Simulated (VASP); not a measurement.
Wanted: the native input for a VASP 6.6.1 run.

* Task: relaxation of cell and atoms
* Functional: PBE
* Potentials or basis: VASP PAW PBE potentials, release 64 (Ti_sv, Si)
* Cutoff: 600 eV
* k mesh: 6 × 6 × 6
* Occupations: gaussian, width 0.1 eV
* Spin: no spin polarisation
* Dipole correction: no
* Further INCAR settings: ALGO = Normal; EDIFF = 1e-06; IBRION = 2; EDIFFG = -0.04; NSW = 90; ISIF = 3

The structure of TiSi lies in POSCAR:

```
TiSi
1.0
    2.8466768840      0.0000000000      0.0000000000
    0.0000000000      2.8466768840      0.0000000000
    0.0000000000      0.0000000000      3.7311800586
Ti Si
1 1
Direct
    0.5000000000      0.5000000000      0.5000000000
    0.0000000000      0.0000000000      0.0000000000
```

These files were run (other wordings do the same):

INCAR

```
SYSTEM = TiSi
PREC     = Accurate       ! precision mode
ENCUT    = 600            ! plane-wave cutoff, eV
EDIFF    = 1E-6           ! SCF threshold, eV
ISMEAR   = 0              ! smearing method
SIGMA    = 0.1            ! smearing width, eV
LREAL    = .False.        ! projectors in reciprocal space
LASPH    = .True.         ! aspherical terms in the spheres
NELM     = 100            ! most SCF steps
ALGO     = Normal         ! electronic algorithm
ISIF     = 3              ! what is computed and relaxed
LWAVE    = .False.        ! write WAVECAR
LCHARG   = .False.        ! write CHGCAR
GGA      = PE             ! functional
IBRION   = 2              ! ionic algorithm
NSW      = 90             ! ionic steps
EDIFFG   = -0.04          ! ionic threshold
```

KPOINTS

```
regular mesh
0
Gamma
  6 6 6
  0 0 0
```

Potentials or basis: VASP PAW PBE potentials, release 64 (Ti_sv, Si).

Command:

```bash
$ cat potpaw_PBE.64/Ti_sv/POTCAR potpaw_PBE.64/Si/POTCAR > POTCAR
$ mpirun -np 1 vasp_std > vasp.out
```

It gave:

The relaxed volume is 14.50 Å³/atom and the relaxed cell is a = 2.758 Å, b = 2.758 Å, c = 3.811 Å, α = 90.00°, β = 90.00°, γ = 90.00°. The space group after relaxing (to 0.05 Å) is P4/mmm (No. 123). The energy gained by relaxing is 19.9 meV/atom and the ionic steps are 8. The pressure after relaxing is 0.0 GPa and the band gap on the k mesh is zero (band 8 reaches 10.88 eV, above the bottom of band 9 at 9.66 eV).

Caveat: the k points lie up to 0.38 Å⁻¹ apart in the final cell.

It took 71 s on 1 thread of Intel(R) Xeon(R) Platinum 8259CL CPU @ 2.50GHz (Skylake/Cascade Lake), on a shared host, peak memory 0.16 GiB.
